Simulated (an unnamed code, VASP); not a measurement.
**Two plane-wave programs on NbC2**

File INCAR:

```
PREC     = Accurate       # precision mode
ENCUT    = 600            # plane-wave cutoff, eV
EDIFF    = 1E-7           # SCF threshold, eV
ISMEAR   = 0              # smearing method
SIGMA    = 0.1            # smearing width, eV
LREAL    = F              # projectors in reciprocal space
LASPH    = T              # aspherical terms in the spheres
NELM     = 100            # most SCF steps
ALGO     = Normal         # electronic algorithm
ISIF     = 3              # what is computed and relaxed
LWAVE    = F              # write WAVECAR
LCHARG   = F              # write CHGCAR
GGA      = PE             # functional
IBRION   = 2              # ionic algorithm
NSW      = 90             # ionic steps
EDIFFG   = -0.04          # ionic threshold
```

Contents of KPOINTS:

```
Automatic mesh
0
Gamma
  6 6 6
```

The input POSCAR:

```
NbC2
1.0
    3.9683591300      0.0000000000      0.0000000000
   -1.9841795700      3.4366998200      0.0000000000
    0.0000000000      0.0000000000      2.8386580700
Nb C
1 2
Direct
    0.0000000000      0.0000000000      0.0000000000
    0.3333333300      0.6666666700      0.5000000000
    0.6666666700      0.3333333300      0.5000000000
```

Input for the unnamed code:

```yaml
crystal:
  lattice:
    - [3.96835913, 0.0, 0.0]
    - [-1.98417957, 3.43669982, 0.0]
    - [0.0, 0.0, 2.83865807]
  atoms:
    - { symbol: Nb, position: [0.0, 0.0, 0.0] }
    - { symbol: C, position: [0.33333333, 0.66666667, 0.5] }
    - { symbol: C, position: [0.66666667, 0.33333333, 0.5] }
basis:
  ecutwfc: 420
kpoints:
  mp_grid: { grid: [6, 6, 6] }
hamiltonian:
  xc: pbe
scf:
  occupations: { method: gaussian, width: 0.1 }
  lower_state_search: "off"
output:
  forces: true
  stress: true
  eigenvalues: true
relax:
  adjacent_minimum: "off"
  f_tol: 0.04
  max_steps: 70
  cell: { stress_tol: 0.4 }
```

Change from the starting cell: species swapped into the YHg2 type (P6/mmm, No. 191).

Alike in both runs: task relaxation of cell and atoms; functional PBE; k mesh 6 × 6 × 6; occupations gaussian, width 0.1 eV; no spin polarisation.

|  | VASP | unnamed code |
| --- | --- | --- |
| version | VASP 6.6.1 | unnamed code |
| potentials or method | VASP PAW PBE potentials, release 64 (Nb_sv, C), cutoff 600 eV | scalar-relativistic, plane waves, PAW |
| valence electrons in the cell | 21 | 21 |

```tsv
	VASP	unnamed code	unnamed code less VASP
gap on the k mesh at the Fermi level, each at its own relaxed structure (eV)	none	none	-
relaxed volume (Å³/atom)	9.11	9.13	+0.017
relaxed cell length with the largest relative difference (Å)	3.208	3.211	+0.0027
```

A gap of «none» marks a metal or a gap that the smearing closes.

The k mesh is coarse, so the values compare programs but aren't converged. Noted on VASP's run: the volume moved by over 15 %.

Time and hardware:

- unnamed code: 3.9 s of wall time on 1 thread of an AMD EPYC 9R45 (Zen 5), started by `dft run input.yaml --threads 1 --pin off --max-ram 2560MiB --backend cpu --events-out ev --progress --plain --runs-dir out`.

Each time is that of a single run on a host shared with other jobs, which can slow it. The unnamed code's time covers its whole relaxation, of 10 steps. The unnamed code was a development build. These times show the scale of the cost.
